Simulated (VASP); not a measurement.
# AlCo in VASP: notebook

The runs below take AlCo through single point, with PBE.

All numbers are computed with VASP 6.6.1; they aren't measurements. Logs are shortened: lines on timing, memory, paths and dates and some standing lists are left out, and cuts for length are marked.

### 1 The cell of the first run

Symmetry: Pm-3m, No. 221, cubic system. Conventional cell: a = 2.709 Å, b = 2.709 Å, c = 2.709 Å, α = 90.00°, β = 90.00°, γ = 90.00°. Within 3.1 Å of Al (site symmetry m-3m) lie 8 Co at 2.35 Å and 6 Al at 2.71 Å. Co (site symmetry m-3m) has 8 Al at 2.35 Å and 6 Co at 2.71 Å within 3.1 Å.

### 2 Single point, PBE (strain -0.050 along x and y, -0.050 along z)

The input, INCAR:

```
SYSTEM = AlCo
ALGO     = Normal         ! electronic algorithm
EDIFF    = 1E-7           ! SCF threshold, eV
ENCUT    = 520            ! plane-wave cutoff, eV
GGA      = PE             ! functional
ISIF     = 2              ! what is computed and relaxed
ISMEAR   = 0              ! smearing method
LASPH    = .TRUE.         ! aspherical terms in the spheres
LCHARG   = .TRUE.         ! write CHGCAR
LELF     = .TRUE.         ! ELF
LREAL    = .FALSE.        ! projectors in reciprocal space
LVHAR    = .TRUE.       
LWAVE    = .FALSE.        ! write WAVECAR
NBANDS   = 13             ! bands
NELM     = 100            ! most SCF steps
PREC     = Accurate       ! precision mode
SIGMA    = 0.15           ! smearing width, eV
```

The input, KPOINTS:

```
k-points
0
G
  22 22 22
  0 0 0
```

The input, POSCAR:

```
AlCo
1.0
    2.7093072762      0.0000000000      0.0000000000
    0.0000000000      2.7093072762      0.0000000000
    0.0000000000      0.0000000000      2.7093072762
Al Co
1 1
Direct
    0.0000000000      0.0000000000      0.0000000000
    0.5000000000      0.5000000000      0.5000000000
```

Potentials or basis: VASP PAW PBE potentials, release 64 (Al, Co).

Command:

```console
> cat potpaw_PBE.64/Al/POTCAR potpaw_PBE.64/Co/POTCAR > POTCAR
> mpirun -np 1 vasp_std > vasp.out
```

OUTCAR:

```text
SYSTEM = AlCo
   EDIFF = 1E-7
   ENCUT = 520
   GGA = PE
   ISIF = 2
   ISMEAR = 0
   LASPH = .TRUE.
   LREAL = .FALSE.
   NELM = 100
   PREC = Accurate

 ion  position               nearest neighbor table
   1  0.000  0.000  0.000-   2 2.35   2 2.35   2 2.35   2 2.35   2 2.35   2 2.35   2 2.35   2 2.35

   2  0.500  0.500  0.500-   1 2.35   1 2.35   1 2.35   1 2.35   1 2.35   1 2.35   1 2.35   1 2.35

  LATTYP: Found a simple cubic cell.
 ALAT       =     2.7093072762

  Lattice vectors:

 A1 = (   2.7093072762,   0.0000000000,   0.0000000000)
 A2 = (   0.0000000000,   2.7093072762,   0.0000000000)
 A3 = (   0.0000000000,   0.0000000000,   2.7093072762)

Analysis of symmetry for initial positions (statically):
=====================================================================
 Subroutine PRICEL returns:
 Original cell was already a primitive cell.

 Routine SETGRP: Setting up the symmetry group for a
 simple cubic supercell.

 Subroutine GETGRP returns: Found 48 space group operations
 (whereof 48 operations were pure point group operations)
 out of a pool of 48 trial point group operations.

The static configuration has the point symmetry O_h .

Analysis of symmetry for dynamics (positions and initial velocities):
=====================================================================
 Subroutine PRICEL returns:
 Original cell was already a primitive cell.

 Routine SETGRP: Setting up the symmetry group for a
 simple cubic supercell.

 Subroutine GETGRP returns: Found 48 space group operations
 (whereof 48 operations were pure point group operations)
 out of a pool of 48 trial point group operations.

The dynamic configuration has the point symmetry O_h .

 Subroutine INISYM returns: Found 48 space group operations
 (whereof 48 operations are pure point group operations),
 and found     1 'primitive' translations

----------------------------------------------------------------------------------------

                                     Primitive cell

  volume of cell :      19.8873

  direct lattice vectors                    reciprocal lattice vectors
     2.709307276  0.000000000  0.000000000     0.369098038  0.000000000  0.000000000
     0.000000000  2.709307276  0.000000000     0.000000000  0.369098038  0.000000000
     0.000000000  0.000000000  2.709307276     0.000000000  0.000000000  0.369098038

  length of vectors
     2.709307276  2.709307276  2.709307276     0.369098038  0.369098038  0.369098038

  position of ions in fractional coordinates (direct lattice)
     0.000000000  0.000000000  0.000000000
     0.500000000  0.500000000  0.500000000

  ion indices of the primitive-cell ions
   primitive index   ion index
                 1           1
                 2           2

----------------------------------------------------------------------------------------

 KPOINTS: k-points

Automatic generation of k-mesh.
 Grid dimensions read from file:
 generate k-points for:   22   22   22

 Generating k-lattice:

  Cartesian coordinates                     Fractional coordinates (reciprocal lattice)
     0.016777184  0.000000000  0.000000000     0.045454545  0.000000000  0.000000000
     0.000000000  0.016777184  0.000000000     0.000000000  0.045454545  0.000000000
     0.000000000  0.000000000  0.016777184     0.000000000  0.000000000  0.045454545

  Length of vectors
     0.016777184  0.016777184  0.016777184

  Shift w.r.t. Gamma in fractional coordinates (k-lattice)
     0.000000000  0.000000000  0.000000000

 Subroutine IBZKPT returns following result:
 ===========================================

 Found    364 irreducible k-points:

 Following reciprocal coordinates:
            Coordinates               Weight
  0.000000  0.000000  0.000000      1.000000
  0.045455  0.000000  0.000000      6.000000
  0.090909  0.000000  0.000000      6.000000
  0.136364  0.000000  0.000000      6.000000
  0.181818  0.000000  0.000000      6.000000
  0.227273  0.000000  0.000000      6.000000
[... 16 lines left out ...]
  0.500000  0.045455  0.000000     12.000000
  0.090909  0.090909  0.000000     12.000000
 [... further k-points ...]
   k-points           NKPTS =    364   k-points in BZ     NKDIM =    364   number of bands    NBANDS=     13
   number of dos      NEDOS =    301   number of ions     NIONS =      2
   total plane-waves  NPLWV =   8000
   dimension x,y,z NGX =    20 NGY =   20 NGZ =   20
   dimension x,y,z NGXF=    40 NGYF=   40 NGZF=   40
   ions per type =               1   1
   NGX,Y,Z   is equivalent  to a cutoff of  12.27, 12.27, 12.27 a.u.
   NGXF,Y,Z  is equivalent  to a cutoff of  24.54, 24.54, 24.54 a.u.
 SYSTEM =  AlCo
   PREC   = accura    normal or accurate (medium, high low for compatibility)
   ISTART =      0    job   : 0-new  1-cont  2-samecut
   ICHARG =      2    charge: 1-file 2-atom 10-const
   ISPIN  =      1    spin polarized calculation?
   LNONCOLLINEAR =      F non collinear calculations
   LSORBIT =      F    spin-orbit coupling
   LASPH  =      T    aspherical Exc in radial PAW
   ENCUT  =  520.0 eV  38.22 Ry    6.18 a.u.   5.04  5.04  5.04*2*pi/ulx,y,z
   NELM   =    100;   NELMIN=  2; NELMDL= -5     # of ELM steps
   EDIFF  = 0.1E-06   stopping-criterion for ELM
   LREAL  =      F    real-space projection
   EDIFFG = 0.1E-05   stopping-criterion for IOM
   NSW    =      0    number of steps for IOM
   IBRION =     -1    ionic relax: 0-MD 1-quasi-New 2-CG
   NFREE  =      0    steps in history (QN), initial steepest desc. (CG)
   ISIF   =      2    stress and relaxation
   ISYM   =      2    0-nonsym 1-usesym 2-fastsym
   POTIM  = 0.5000    time-step for ionic-motion
   TEBEG  =    0.0;   TEEND  =   0.0 temperature during run
   PSTRESS=    0.0 pullay stress
   NELECT =      12.0000    total number of electrons
   NUPDOWN=      -1.0000    fix difference up-down
   EMIN   =  10.00;   EMAX   =-10.00  energy-range for DOS
   EFERMI =   0.00;   METHOD = LEGACY
   ISMEAR =     0;   SIGMA  =   0.15  broadening in eV -4-tet -1-fermi 0-gaus
   EFERMI_NEDOS =   21; number of points for ismear=-14 and -15
   IALGO  =     38    algorithm
   IMIX   =      4    mixing-type and parameters
     AMIX     =   0.40;   BMIX     =  1.00
     AMIX_MAG =   1.60;   BMIX_MAG =  1.00
  volume/ion in A,a.u.               =       9.94        67.10
  Fermi-wavevector in a.u.,A,eV,Ry     =   1.383387  2.614222 26.038275  1.913759
  Thomas-Fermi vector in A             =   2.507990
   LORBIT       =      0    0 simple, 1 ext, 2 COOP (PROOUT), +10 PAW based schemes
   GGA     = PE    functional components
   LHFCALC =     F    Hartree Fock is set to
   AEXX    =    0.0000 exact exchange contribution
   IVDW    =     0    specifies the selected vdW correction
   LEPSILON=     F    determine dielectric tensor
   LRPA    =     F    only Hartree local field effects (RPA)
 non-spin polarized calculation
 Gauss-broadening in eV      SIGMA  =   0.15
  energy-cutoff  :      520.00
  volume of cell :       19.89
 maximum number of plane-waves:       554
   NGX = 11   NGY = 11   NGZ = 11

 number of electron      11.9999998 magnetization

 Free energy of the ion-electron system (eV)
  ---------------------------------------------------
  ext. energy  EPLUGINS =         0.00000000
  ---------------------------------------------------
  free energy    TOTEN  =       -11.64916193 eV

  energy without entropy =      -11.64267709  energy(sigma->0) =      -11.64591951

 E-fermi :  12.7691     XC(G=0): -13.0256

 val. band max:       12.7606868180   @ k =   0.5000   0.3636   0.0455
 cond. band min:      12.7721122852   @ k =   0.4545   0.4091   0.3182
 fundamental gap:      0.0114254672
 Fermi energy:        12.7691482057

 k-point     1 :       0.0000    0.0000    0.0000
  band No.  band energies     occupation
      1       0.6174      2.00000
      2       9.0398      2.00000
      3       9.0398      2.00000
      4      11.7176      2.00000
      5      11.7176      2.00000
      6      11.7176      2.00000
      7      19.5521      0.00000
      8      19.5521      0.00000
      9      19.5521      0.00000
     10      22.1453      0.00000
     11      22.1453      0.00000
     12      31.0869      0.00000
     13      36.3388      0.00000

 k-point     2 :       0.0455    0.0000    0.0000
  band No.  band energies     occupation
      1       0.6612      2.00000
      2       9.0388      2.00000
      3       9.0535      2.00000
      4      11.6915      2.00000
      5      11.6915      2.00000
      6      11.7205      2.00000
      7      19.0517      0.00000
      8      19.6133      0.00000
      9      19.6133      0.00000
     10      22.1324      0.00000
     11      22.6261      0.00000
     12      31.2107      0.00000
     13      35.7306      0.00000

 k-point     3 :       0.0909    0.0000    0.0000
  band No.  band energies     occupation
      1       0.7923      2.00000
      2       9.0315      2.00000
      3       9.0936      2.00000
      4      11.6169      2.00000
      5      11.6169      2.00000
      6      11.7288      2.00000
      7      18.0626      0.00000
      8      19.7933      0.00000
      9      19.7933      0.00000
     10      22.0940      0.00000
     11      23.5537      0.00000
     12      31.5868      0.00000
     13      34.6493      0.00000

 k-point     4 :       0.1364    0.0000    0.0000
  band No.  band energies     occupation
      1       1.0093      2.00000
      2       9.0037      2.00000
      3       9.1578      2.00000
      4      11.5035      2.00000
      5      11.5035      2.00000
      6      11.7419      2.00000
      7      16.9924      0.00000
      8      20.0828      0.00000
      9      20.0828      0.00000
     10      22.0311      0.00000
     11      24.5193      0.00000
     12      32.2234      0.00000
     13      33.4932      0.00000

 k-point     5 :       0.1818    0.0000    0.0000
  band No.  band energies     occupation
      1       1.3105      2.00000
      2       8.9313      2.00000
      3       9.2420      2.00000
      4      11.3645      2.00000
      5      11.3645      2.00000
      6      11.7589      2.00000
      7      15.9690      0.00000
      8      20.4687      0.00000
      9      20.4687      0.00000
     10      21.9459      0.00000
     11      25.4103      0.00000
     12      32.3402      0.00000
     13      32.3402      0.00000
[... 257 lines left out ...]
 k-point    22 :       0.4545    0.0455    0.0000
  band No.  band energies     occupation
      1       4.6810      2.00000
      2       6.1657      2.00000
      3       9.7796      2.00000
      4      10.6590      2.00000
      5      10.6803      2.00000
      6      11.8342      2.00000
      7      13.0680      0.00484
      8      21.2267      0.00000
      9      23.6880      0.00000
     10      24.0291      0.00000
     11      26.3605      0.00000
     12      26.5242      0.00000
     13      29.6315      0.00000

 k-point    23 :       0.5000    0.0455    0.0000
  band No.  band energies     occupation
      1       5.3688      2.00000
      2       5.4673      2.00000
      3       9.7972      2.00000
      4      10.6411      2.00000
      5      10.6623      2.00000
      6      11.8372      2.00000
      7      13.0343      0.01243
      8      21.2275      0.00000
      9      23.9002      0.00000
     10      24.3376      0.00000
     11      26.0851      0.00000
     12      26.1694      0.00000
     13      29.9162      0.00000

 k-point    24 :       0.0909    0.0909    0.0000
  band No.  band energies     occupation
      1       0.9660      2.00000
      2       9.0646      2.00000
      3       9.1122      2.00000
      4      11.5062      2.00000
      5      11.6079      2.00000
      6      11.6502      2.00000
      7      17.9573      0.00000
      8      18.6066      0.00000
      9      20.0329      0.00000
     10      22.8170      0.00000
     11      24.2713      0.00000
     12      32.0347      0.00000
     13      32.9636      0.00000

 [... further k-points ...]

------------------------ aborting loop because EDIFF is reached ----------------------------------------

  FORCE on cell =-STRESS in cart. coord.  units (eV):
  Direction    XX          YY          ZZ          XY          YZ          ZX
  --------------------------------------------------------------------------------------
  -------------------------------------------------------------------------------------
  Total        4.7401986      4.7401986      4.7401986      0.0000000      0.0000000      0.0000000
  in kB      381.8847646    381.8847646    381.8847646      0.0000000      0.0000000      0.0000000
  external PRESSURE =     381.8847646 kB  Pullay stress =       0.0000000 kB

 VOLUME and BASIS-vectors are now :
 -----------------------------------------------------------------------------
  energy-cutoff  :      520.00
  volume of cell :       19.89
      direct lattice vectors                 reciprocal lattice vectors
     2.709307276  0.000000000  0.000000000     0.369098038  0.000000000  0.000000000
     0.000000000  2.709307276  0.000000000     0.000000000  0.369098038  0.000000000
     0.000000000  0.000000000  2.709307276     0.000000000  0.000000000  0.369098038

 POSITION                                       TOTAL-FORCE (eV/Angst)
 -----------------------------------------------------------------------------------
      0.00000      0.00000      0.00000         0.000000      0.000000      0.000000
      1.35465      1.35465      1.35465         0.000000      0.000000      0.000000
 -----------------------------------------------------------------------------------
    total drift:                               -0.000000      0.000000      0.000000

  FREE ENERGIE OF THE ION-ELECTRON SYSTEM (eV)
  ---------------------------------------------------
  free  energy   TOTEN  =       -11.6491619309 eV

  energy  without entropy=      -11.6426770921  energy(sigma->0) =      -11.64591951
```

It took 35 s on 1 thread of AMD EPYC 9R45 (Zen 5), shared host; peak memory 0.18 GiB.

What came out:

```yaml
Free_energy: -11.6492 eV
Pressure: 38.2 GPa
Band_gap_on_the_k_mesh: zero (bands 6 and 7 overlap by 2.68 eV)
```

Levels at points of the mesh, in eV from the Fermi level:
| k point | band 4 | band 5 | band 6 | band 7 | band 8 | band 9 |
| --- | --- | --- | --- | --- | --- | --- |
| (0.00, 0.00, 0.00) | -1.05 | -1.05 | -1.05 | 6.78 | 6.78 | 6.78 |
| (0.50, 0.00, 0.00) | -2.11 | -2.11 | -0.91 | 0.27 | 8.55 | 11.49 |
| (0.50, 0.50, 0.00) | -3.00 | -1.90 | -1.90 | -0.29 | 2.92 | 4.40 |
| (0.50, 0.50, 0.50) | -0.24 | -0.24 | 2.39 | 2.39 | 2.39 | 5.61 |

Caveat: the cell differs from its parent crystal (strain -0.050 along x and y, -0.050 along z); the cell stands under pressure; the run has no spin polarisation. Spin polarisation is off, so any magnetic state and its effect on volume and gap are missing.

(Part 1 of 3 ends here.)
